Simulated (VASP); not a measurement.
## NaTmI4: relaxation of cell and atoms with PBE

The system is NaTmI4.

```
Na Tm I
1.0
     3.74906    0.00000    0.00000
     0.00000    3.74906    0.00000
     0.00000    0.00000   16.28661
Na Tm I
1 1 4
Direct
  0.00000 0.00000 0.50000
  0.00000 0.00000 0.00000
  0.50000 0.50000 0.37375
  0.50000 0.50000 0.88825
  0.50000 0.50000 0.11175
  0.50000 0.50000 0.62625
```

The cell was generated, and may not be a known phase.

```yaml
Program: VASP 6.6.1
Task: relaxation of cell and atoms
Functional: PBE
Potentials_or_basis: VASP PAW PBE potentials, release 64 (Na_pv, Tm_3, I), 4f in core
Cutoff: 500 eV
k_mesh: 10 × 10 × 4
Occupations: gaussian, width 0.1 eV
Spin: no spin polarisation
Dipole_correction: no
Further_INCAR_settings: ALGO = Normal; EDIFF = 1e-07; IBRION = 2; EDIFFG = -0.01; NSW = 100; ISIF = 3
```

```
Relaxed volume                        : 38.46 Å³/atom
Relaxed cell                          : a = 3.755 Å, b = 3.755 Å, c = 16.369 Å, α = 90.00°, β = 90.00°, γ = 90.00°
Space group after relaxing (to 0.1 Å) : P4/mmm (No. 123)
Energy gained by relaxing             : 0.4 meV/atom
Ionic steps                           : 4
Pressure after relaxing               : 0.0 GPa
Largest force after relaxing          : 0.005 eV/Å
Band gap on the k mesh                : zero (bands 22 and 23 overlap by 0.64 eV)
```

Forces on the atoms (eV/Å):
```
Na   0.000  0.000  0.000
Tm   0.000  0.000  0.000
I    0.000  0.000  0.005
I    0.000  0.000  0.002
I    0.000  0.000 -0.002
I    0.000  0.000 -0.005
```

Step by step:
```
step  energy change (eV)  largest force (eV/Å)  pressure (GPa)  volume (Å³)
   1              0.0000                0.0990            0.23       228.92
   2             -0.0022                0.0085            0.00       230.75
   3             -0.0022                0.0051           -0.02       230.86
   4             -0.0022                0.0054            0.00       230.75
```

Final structure:
```
CELL_PARAMETERS angstrom
3.75455 0.00000 0.00000
0.00000 3.75455 0.00000
0.00000 0.00000 16.36943
ATOMIC_POSITIONS crystal
Na 0.00000 0.00000 0.50000
Tm 0.00000 0.00000 0.00000
I 0.50000 0.50000 0.37371
I 0.50000 0.50000 0.88792
I 0.50000 0.50000 0.11208
I 0.50000 0.50000 0.62629
```

Levels at points of the mesh, in eV from the Fermi level:
```tsv
k point	band 20	band 21	band 22	band 23	band 24	band 25
(0.00, 0.00, 0.00)	-0.12	-0.12	0.02	0.02	0.70	1.84
(0.50, 0.00, 0.00)	-0.97	-0.49	0.31	0.45	1.82	2.22
(0.50, 0.50, 0.00)	-2.28	-1.46	-0.43	-0.18	2.61	2.76
(0.00, 0.00, 0.50)	-0.12	-0.12	0.02	0.02	0.71	1.96
(0.50, 0.00, 0.50)	-1.01	-0.49	0.31	0.45	1.82	2.21
(0.50, 0.50, 0.50)	-2.31	-1.37	-0.50	-0.18	2.61	2.76
```

It took 16 min on 1 thread of Intel(R) Xeon(R) Platinum 8259CL CPU @ 2.50GHz (Skylake/Cascade Lake), on a shared host, peak memory 0.56 GiB.

Caveat: spin-orbit coupling is left out, which moves the levels of the heavy elements; the 4f electrons are frozen in the core, so they carry no moment and show no levels; the run has no spin polarisation. Spin polarisation is off, so any magnetic state and its effect on volume and gap are missing.
